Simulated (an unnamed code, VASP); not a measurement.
## One calculation of P, two programs

```
P
1.0
     2.38456    0.00000    0.00000
     0.00000    2.38456    0.00000
     0.00000    0.00000    2.58096
P
1
Direct
  0.00000 0.00000 0.50000
```

Alike in both runs: functional PBE; k mesh 8 × 8 × 4; occupations gaussian, width 0.1 eV; no spin polarisation.

The unnamed code relaxed the structure, and its values are those at the end. VASP's run is a single point on that final structure, the one shown.

|  | VASP | unnamed code |
| --- | --- | --- |
| version | VASP 6.6.1 | unnamed code |
| potentials or method | VASP PAW PBE potentials, release 64 (P) | scalar-relativistic, plane waves, PAW |
| plane-wave cutoff (eV) | 520 | 420 |
| valence electrons in the cell | 5 | 5 |

The unnamed code gave:

| Quantity | Value |
| --- | --- |
| gap on the k mesh at the Fermi level (eV) | none |
| pressure (GPa) | 0.0 |

Question: What did VASP give for the same quantities?

Answer: gap on the k mesh at the Fermi level (eV): none; pressure (GPa): -0.3.

A gap of «none» marks a metal or a gap that the smearing closes.

The k mesh is coarse, so the values compare programs but aren't converged.

Run times:

- unnamed code: 6.7 s of wall time on 1 thread of an Intel Xeon Platinum 8375C (Ice Lake), started by `dft run input.yaml --threads 1 --pin off --max-ram 2048MiB --backend cpu --events-out ev --progress --plain --runs-dir out`.

Each time is that of a single run on a shared host, so it is rough. The unnamed code's time covers its whole relaxation, of 11 steps. The unnamed code was a development build.
